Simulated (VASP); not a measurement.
# SrO (P6_3/mmc) in VASP: notebook

SrO is run at these levels: r2SCAN; tasks: single point.

Everything below comes from runs of VASP 6.6.1. Logs are shortened: lines on timing, memory, paths and dates and some standing lists are left out, and cuts for length are marked.

### Step 1. The cell of the first run

Symmetry: P6_3/mmc, No. 194, hexagonal system. Conventional cell: a = 4.237 Å, b = 4.237 Å, c = 5.105 Å, α = 90.00°, β = 90.00°, γ = 120.00°. Within 3.2 Å of Sr (site symmetry -6m2) lie 5 O at 2.45 to 2.55 Å. Within 3.2 Å of O (site symmetry -6m2) lie 5 Sr at 2.45 to 2.55 Å.

### Step 2. Single point, r2SCAN (strain -0.8%)

File POSCAR:

```
SrO
1.0
    4.2371517118      0.0000000000      0.0000000000
   -2.1185758559      3.6694810221      0.0000000000
    0.0000000000      0.0000000000      5.1048345875
Sr O
2 2
Direct
    0.3333333333      0.6666666667     -0.0625000000
    0.6666666667      0.3333333333      0.4375000000
    0.3333333333      0.6666666667      0.4375000000
    0.6666666667      0.3333333333      0.9375000000
```

File INCAR.step1:

```
SYSTEM = SrO
  ALGO = Normal
  EDIFF = 1E-4
  ENCUT = 520
  GGA = PE
  ISMEAR = 0
  LASPH = .TRUE.
  LCHARG = .FALSE.
  LREAL = .FALSE.
  LWAVE = .TRUE.
  NBANDS = 24
  NELM = 60
  PREC = Accurate
  SIGMA = 0.01
```

File INCAR.step2:

```
SYSTEM = SrO
  ALGO = Normal
  EDIFF = 1E-7
  ENCUT = 520
  ISIF = 2
  ISMEAR = 0
  ISTART = 1
  LASPH = .TRUE.
  LCHARG = .FALSE.
  LMIXTAU = .TRUE.
  LREAL = .FALSE.
  LWAVE = .FALSE.
  METAGGA = R2SCAN
  NBANDS = 24
  NELM = 60
  PREC = Accurate
  SIGMA = 0.01
```

File KPOINTS:

```
k-points
0
G
  12 12 6
  0 0 0
```

Potentials or basis: VASP PAW PBE potentials, release 64 (Sr_sv, O).

Started as:

```sh
$ cat potpaw_PBE.64/Sr_sv/POTCAR potpaw_PBE.64/O/POTCAR > POTCAR
$ cp INCAR.step1 INCAR
$ mpirun -np 1 vasp_std > vasp.out
$ cp INCAR.step2 INCAR
$ mpirun -np 1 vasp_std > vasp.out
```

OUTCAR:

```text
SYSTEM = SrO
   EDIFF = 1E-7
   ENCUT = 520
   ISIF = 2
   ISMEAR = 0
   ISTART = 1
   LASPH = .TRUE.
   LREAL = .FALSE.
   METAGGA = R2SCAN
   NELM = 60
   PREC = Accurate

 ion  position               nearest neighbor table
   1  0.333  0.667  0.938-   4 2.45   4 2.45   4 2.45   3 2.55   3 2.55   2 3.54   2 3.54   2 3.54
                             2 3.54   2 3.54   2 3.54
   2  0.667  0.333  0.438-   3 2.45   3 2.45   3 2.45   4 2.55   4 2.55   1 3.54   1 3.54   1 3.54
                             1 3.54   1 3.54   1 3.54
   3  0.333  0.667  0.438-   2 2.45   2 2.45   2 2.45   1 2.55   1 2.55
   4  0.667  0.333  0.938-   1 2.45   1 2.45   1 2.45   2 2.55   2 2.55

  LATTYP: Found a hexagonal cell.
 ALAT       =     4.2371517118
 C/A-ratio  =     1.2047797518

  Lattice vectors:

 A1 = (   4.2371517118,   0.0000000000,   0.0000000000)
 A2 = (  -2.1185758559,   3.6694810221,   0.0000000000)
 A3 = (   0.0000000000,   0.0000000000,   5.1048345875)

Analysis of symmetry for initial positions (statically):
=====================================================================
 Subroutine PRICEL returns:
 Original cell was already a primitive cell.

 Routine SETGRP: Setting up the symmetry group for a
 hexagonal supercell.

 Subroutine GETGRP returns: Found 24 space group operations
 (whereof  6 operations were pure point group operations)
 out of a pool of 24 trial point group operations.

The static configuration has the point symmetry C_3v.
 The point group associated with its full space group is D_6h.

Analysis of symmetry for dynamics (positions and initial velocities):
=====================================================================
 Subroutine PRICEL returns:
 Original cell was already a primitive cell.

 Routine SETGRP: Setting up the symmetry group for a
 hexagonal supercell.

 Subroutine GETGRP returns: Found 24 space group operations
 (whereof  6 operations were pure point group operations)
 out of a pool of 24 trial point group operations.

The dynamic configuration has the point symmetry C_3v.
 The point group associated with its full space group is D_6h.

 Subroutine INISYM returns: Found 24 space group operations
 (whereof  6 operations are pure point group operations),
 and found     1 'primitive' translations

----------------------------------------------------------------------------------------

                                     Primitive cell

  volume of cell :      79.3707

[... 93 lines left out ...]
   LREAL  =      F    real-space projection
   EDIFFG = 0.1E-05   stopping-criterion for IOM
   NSW    =      0    number of steps for IOM
   IBRION =     -1    ionic relax: 0-MD 1-quasi-New 2-CG
   NFREE  =      0    steps in history (QN), initial steepest desc. (CG)
   ISIF   =      2    stress and relaxation
   ISYM   =      2    0-nonsym 1-usesym 2-fastsym
   POTIM  = 0.5000    time-step for ionic-motion
   TEBEG  =    0.0;   TEEND  =   0.0 temperature during run
   PSTRESS=    0.0 pullay stress
   NELECT =      32.0000    total number of electrons
   NUPDOWN=      -1.0000    fix difference up-down
   EMIN   =  10.00;   EMAX   =-10.00  energy-range for DOS
   EFERMI =   0.00;   METHOD = LEGACY
   ISMEAR =     0;   SIGMA  =   0.01  broadening in eV -4-tet -1-fermi 0-gaus
   EFERMI_NEDOS =   21; number of points for ismear=-14 and -15
   IALGO  =     38    algorithm
   IMIX   =      4    mixing-type and parameters
     AMIX     =   0.40;   BMIX     =  1.00
     AMIX_MAG =   1.60;   BMIX_MAG =  1.00
  volume/ion in A,a.u.               =      19.84       133.91
  Fermi-wavevector in a.u.,A,eV,Ry     =   1.209404  2.285442 19.900669  1.462658
  Thomas-Fermi vector in A             =   2.344982
   LORBIT       =      0    0 simple, 1 ext, 2 COOP (PROOUT), +10 PAW based schemes
   METAGGA = R2SCAN    functional components
   LHFCALC =     F    Hartree Fock is set to
   AEXX    =    0.0000 exact exchange contribution
   IVDW    =     0    specifies the selected vdW correction
   LEPSILON=     F    determine dielectric tensor
   LRPA    =     F    only Hartree local field effects (RPA)
 non-spin polarized calculation
 Gauss-broadening in eV      SIGMA  =   0.01
  energy-cutoff  :      520.00
  volume of cell :       79.37
 maximum number of plane-waves:      2160
 NGX is ok and might be reduce to    32

 number of electron      32.0000008 magnetization

 Free energy of the ion-electron system (eV)
  ---------------------------------------------------
  ext. energy  EPLUGINS =         0.00000000
  ---------------------------------------------------
  free energy    TOTEN  =       -53.74681310 eV

  energy without entropy =      -53.74681310  energy(sigma->0) =      -53.74681310

 E-fermi :   0.6026     XC(G=0):  -9.5946

 val. band max:        0.5447008272   @ k =   0.0000   0.0000   0.0000
 cond. band min:       3.6388516300   @ k =   0.0000   0.0000   0.0000
 fundamental gap:      3.0941508028
 Fermi energy:         0.6025886764

 k-point     1 :       0.0000    0.0000    0.0000
  band No.  band energies     occupation
      1     -32.8390      2.00000
      2     -32.6505      2.00000
      3     -15.4958      2.00000
      4     -15.4642      2.00000
      5     -14.7907      2.00000
      6     -14.3625      2.00000
[... 637 lines left out ...]
     23      10.0613      0.00000
     24      10.3196      0.00000

 [... further k-points ...]

------------------------ aborting loop because EDIFF is reached ----------------------------------------

  FORCE on cell =-STRESS in cart. coord.  units (eV):
  Direction    XX          YY          ZZ          XY          YZ          ZX
  --------------------------------------------------------------------------------------
  -------------------------------------------------------------------------------------
  Total        1.1302904      1.1302904      1.2317058      0.0000000      0.0000000      0.0000000
  in kB       22.8160409     22.8160409     24.8632120      0.0000000      0.0000000      0.0000000
  external PRESSURE =      23.4984313 kB  Pullay stress =       0.0000000 kB

 VOLUME and BASIS-vectors are now :
 -----------------------------------------------------------------------------
  energy-cutoff  :      520.00
  volume of cell :       79.37
      direct lattice vectors                 reciprocal lattice vectors
     4.237151712  0.000000000  0.000000000     0.236007599  0.136259051  0.000000000
    -2.118575856  3.669481022  0.000000000     0.000000000  0.272518101  0.000000000
     0.000000000  0.000000000  5.104834588     0.000000000  0.000000000  0.195892733

 POSITION                                       TOTAL-FORCE (eV/Angst)
 -----------------------------------------------------------------------------------
     -0.00000      2.44632      4.78578        -0.000000      0.000000     -0.000000
      2.11858      1.22316      2.23337         0.000000     -0.000000      0.000000
     -0.00000      2.44632      2.23337         0.000000      0.000000     -0.000000
      2.11858      1.22316      4.78578         0.000000     -0.000000      0.000000
 -----------------------------------------------------------------------------------
    total drift:                               -0.000000      0.000000      0.000000

  FREE ENERGIE OF THE ION-ELECTRON SYSTEM (eV)
  ---------------------------------------------------
  free  energy   TOTEN  =       -53.7468130975 eV

  energy  without entropy=      -53.7468130975  energy(sigma->0) =      -53.74681310
```

OUTCAR.step1:

```text
SYSTEM = SrO
   EDIFF = 1E-4
   ENCUT = 520
   GGA = PE
   ISMEAR = 0
   LASPH = .TRUE.
   LREAL = .FALSE.
   NELM = 60
[... 880 lines left out ...]
      2.11858      1.22316      2.23337        -0.000000     -0.000000     -0.000000
     -0.00000      2.44632      2.23337         0.000000     -0.000000      0.000000
      2.11858      1.22316      4.78578        -0.000000      0.000000     -0.000000
 -----------------------------------------------------------------------------------
    total drift:                               -0.000000      0.000000      0.000000

  FREE ENERGIE OF THE ION-ELECTRON SYSTEM (eV)
  ---------------------------------------------------
  free  energy   TOTEN  =       -23.8631591987 eV

  energy  without entropy=      -23.8631591987  energy(sigma->0) =      -23.86315920
```

OSZICAR.step1:

```text
N       E                     dE             d eps       ncg     rms          rms(c)
DAV:   1     0.197738515422E+03    0.19774E+03   -0.16351E+04  3648   0.125E+03
DAV:   2    -0.152924028483E+02   -0.21303E+03   -0.19856E+03  4992   0.291E+02
DAV:   3    -0.292821582938E+02   -0.13990E+02   -0.13899E+02  5856   0.679E+01
DAV:   4    -0.296700709231E+02   -0.38791E+00   -0.38767E+00  4984   0.953E+00
DAV:   5    -0.296754563694E+02   -0.53854E-02   -0.53853E-02  5312   0.104E+00    0.250E+01
DAV:   6    -0.241446887015E+02    0.55308E+01   -0.25615E+01  4208   0.268E+01    0.299E+01
DAV:   7    -0.239685904408E+02    0.17610E+00   -0.19117E+00  4912   0.792E+00    0.177E+01
DAV:   8    -0.238584820770E+02    0.11011E+00   -0.53773E-01  4376   0.503E+00    0.267E+00
DAV:   9    -0.238557641709E+02    0.27179E-02   -0.59905E-02  4928   0.153E+00    0.495E-01
DAV:  10    -0.238623782641E+02   -0.66141E-02   -0.70652E-03  3848   0.514E-01    0.238E-01
DAV:  11    -0.238628299216E+02   -0.45166E-03   -0.21298E-03  4728   0.252E-01    0.123E-01
DAV:  12    -0.238631658501E+02   -0.33593E-03   -0.60675E-04  3816   0.127E-01    0.382E-02
DAV:  13    -0.238631591987E+02    0.66514E-05   -0.27018E-05  3424   0.329E-02
   1 F= -.23863159E+02 E0= -.23863159E+02  d E =-.188492E-52
```

Wall time 5.1 min (1 thread of Intel Xeon 6975P-C (Granite Rapids), shared host); peak memory 0.29 GiB.

Results:

| Item | Value |
| --- | --- |
| Free energy | -53.7468 eV |
| Pressure | 2.3 GPa |
| Band gap on the k mesh | 3.09 eV |

Stress tensor (GPa, compression positive):
```
2.28 0.00 0.00
0.00 2.28 0.00
0.00 0.00 2.49
```

Caveat: the cell differs from its parent crystal (strain -0.8%); the structure was generated, so it needn't be the stable form of SrO; the PAW data sets were made with another functional, which shifts forces and pressure a little.

### Step 3. Single point, r2SCAN (biaxial xy strain -0.7%)

File POSCAR:

```
SrO
1.0
    4.2418487458      0.0000000000      0.0000000000
   -2.1209243729      3.6735487729      0.0000000000
    0.0000000000      0.0000000000      5.1444468281
Sr O
2 2
Direct
    0.3333333333      0.6666666667     -0.0625000000
    0.6666666667      0.3333333333      0.4375000000
    0.3333333333      0.6666666667      0.4375000000
    0.6666666667      0.3333333333      0.9375000000
```

INCAR.step1 is that of step 2.

Edit INCAR.step2 of step 2 so:

```diff
@@ -2,3 +2,3 @@
   ALGO = Normal
-  EDIFF = 1E-7
+  EDIFF = 1E-6
   ENCUT = 520
```

KPOINTS is that of step 2.

Potentials or basis: VASP PAW PBE potentials, release 64 (Sr_sv, O).

Started as:

```sh
$ cat potpaw_PBE.64/Sr_sv/POTCAR potpaw_PBE.64/O/POTCAR > POTCAR
$ cp INCAR.step1 INCAR
$ mpirun -np 1 vasp_std > vasp.out
$ cp INCAR.step2 INCAR
$ mpirun -np 1 vasp_std > vasp.out
```

OUTCAR:

```text
SYSTEM = SrO
   EDIFF = 1E-6
   ENCUT = 520
   ISIF = 2
   ISMEAR = 0
   ISTART = 1
   LASPH = .TRUE.
   LREAL = .FALSE.
   METAGGA = R2SCAN
   NELM = 60
   PREC = Accurate

 ion  position               nearest neighbor table
   1  0.333  0.667  0.938-   4 2.45   4 2.45   4 2.45   3 2.57   3 2.57   2 3.55   2 3.55   2 3.55
                             2 3.55   2 3.55   2 3.55
   2  0.667  0.333  0.438-   3 2.45   3 2.45   3 2.45   4 2.57   4 2.57   1 3.55   1 3.55   1 3.55
                             1 3.55   1 3.55   1 3.55
   3  0.333  0.667  0.438-   2 2.45   2 2.45   2 2.45   1 2.57   1 2.57
[... 854 lines left out ...]
  --------------------------------------------------------------------------------------
  -------------------------------------------------------------------------------------
  Total        0.8612736      0.8612736      0.5006557      0.0000000      0.0000000      0.0000000
  in kB       17.2136127     17.2136127     10.0062199      0.0000000      0.0000000      0.0000000
  external PRESSURE =      14.8111485 kB  Pullay stress =       0.0000000 kB

 VOLUME and BASIS-vectors are now :
 -----------------------------------------------------------------------------
  energy-cutoff  :      520.00
  volume of cell :       80.16
      direct lattice vectors                 reciprocal lattice vectors
     4.241848746  0.000000000  0.000000000     0.235746265  0.136108170  0.000000000
    -2.120924373  3.673548773  0.000000000     0.000000000  0.272216340  0.000000000
     0.000000000  0.000000000  5.144446828     0.000000000  0.000000000  0.194384359

 POSITION                                       TOTAL-FORCE (eV/Angst)
 -----------------------------------------------------------------------------------
     -0.00000      2.44903      4.82292         0.000000     -0.000000      0.000000
      2.12092      1.22452      2.25070        -0.000000      0.000000      0.000000
     -0.00000      2.44903      2.25070        -0.000000      0.000000      0.000000
      2.12092      1.22452      4.82292         0.000000     -0.000000     -0.000000
 -----------------------------------------------------------------------------------
    total drift:                               -0.000000      0.000000      0.000000

  FREE ENERGIE OF THE ION-ELECTRON SYSTEM (eV)
  ---------------------------------------------------
  free  energy   TOTEN  =       -53.7562567184 eV

  energy  without entropy=      -53.7562567184  energy(sigma->0) =      -53.75625672
```

OSZICAR.step1:

```text
N       E                     dE             d eps       ncg     rms          rms(c)
DAV:   1     0.195405670141E+03    0.19541E+03   -0.16373E+04  3648   0.125E+03
DAV:   2    -0.155738543016E+02   -0.21098E+03   -0.19706E+03  5024   0.289E+02
DAV:   3    -0.292902439292E+02   -0.13716E+02   -0.13630E+02  5800   0.671E+01
DAV:   4    -0.296680118231E+02   -0.37777E+00   -0.37752E+00  5024   0.939E+00
DAV:   5    -0.296736836552E+02   -0.56718E-02   -0.56717E-02  5272   0.104E+00    0.245E+01
DAV:   6    -0.241645223976E+02    0.55092E+01   -0.25689E+01  4192   0.267E+01    0.294E+01
DAV:   7    -0.239829372175E+02    0.18159E+00   -0.19260E+00  4824   0.794E+00    0.174E+01
DAV:   8    -0.238744948420E+02    0.10844E+00   -0.53630E-01  4384   0.502E+00    0.263E+00
DAV:   9    -0.238722005853E+02    0.22943E-02   -0.57641E-02  4944   0.150E+00    0.507E-01
DAV:  10    -0.238789251444E+02   -0.67246E-02   -0.69830E-03  3880   0.506E-01    0.230E-01
DAV:  11    -0.238794042721E+02   -0.47913E-03   -0.20730E-03  4720   0.245E-01    0.121E-01
DAV:  12    -0.238797420950E+02   -0.33782E-03   -0.59236E-04  3848   0.125E-01    0.357E-02
DAV:  13    -0.238797375245E+02    0.45705E-05   -0.22267E-05  3496   0.298E-02
   1 F= -.23879738E+02 E0= -.23879738E+02  d E =-.210643E-28
```

Wall time 4.4 min (1 thread of Intel Xeon 6975P-C (Granite Rapids), shared host); peak memory 0.29 GiB.

What came out:

| Quantity | Value |
| --- | --- |
| Free energy | -53.7563 eV |
| Pressure | 1.5 GPa |
| Band gap on the k mesh | 3.09 eV |

Stress tensor (GPa, compression positive):
```
1.72 0.00 0.00
0.00 1.72 0.00
0.00 0.00 1.00
```

Caveat: the cell differs from its parent crystal (biaxial xy strain -0.7%); the structure was generated, so it needn't be the stable form of SrO; the PAW data sets were made with another functional, which shifts forces and pressure a little. A k mesh can miss the band edges.
